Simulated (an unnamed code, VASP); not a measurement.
## One calculation of SnO2, two programs

```
Sn O
1.0
     4.82746    0.00000    0.00000
     0.00000    4.82746    0.00000
     0.00000    0.00000    3.23795
Sn O
2 4
Direct
  0.50000 0.50000 0.50000
  0.00000 0.00000 0.00000
  0.19340 0.80660 0.50000
  0.80660 0.19340 0.50000
  0.30660 0.30660 0.00000
  0.69340 0.69340 0.00000
```

Alike in both runs: task single point; functional r2SCAN; k mesh 6 × 6 × 9; occupations fermi-dirac, width 0.01 eV; no spin polarisation.

|  | VASP | unnamed code |
| --- | --- | --- |
| version | VASP 6.6.1 | unnamed code |
| potentials or method | VASP PAW PBE potentials, release 64 (Sn_d, O) | plane-wave PAW DFT |
| plane-wave cutoff (eV) | 660 | 500 |
| valence electrons in the cell | 52 | 52 |

```tsv
	VASP	unnamed code	unnamed code less VASP
gap on the k mesh at the Fermi level (eV)	1.35	1.34	-0.009
```

VASP's potentials were made for PBE, not for r2SCAN.

Cost of the runs:

- unnamed code: 6.8 s of wall time on 8 threads of an Intel Xeon at 2.5 GHz (Skylake/Cascade Lake), started by `dft run input.yaml --threads 8 --pin off --max-ram 19783MiB --backend cpu --events-out ev --progress --plain --runs-dir out`.

Each run was timed once on a shared host, so it is rough. A run may also have computed things that aren't shown. The unnamed code was a development build. These times show the scale of the cost.
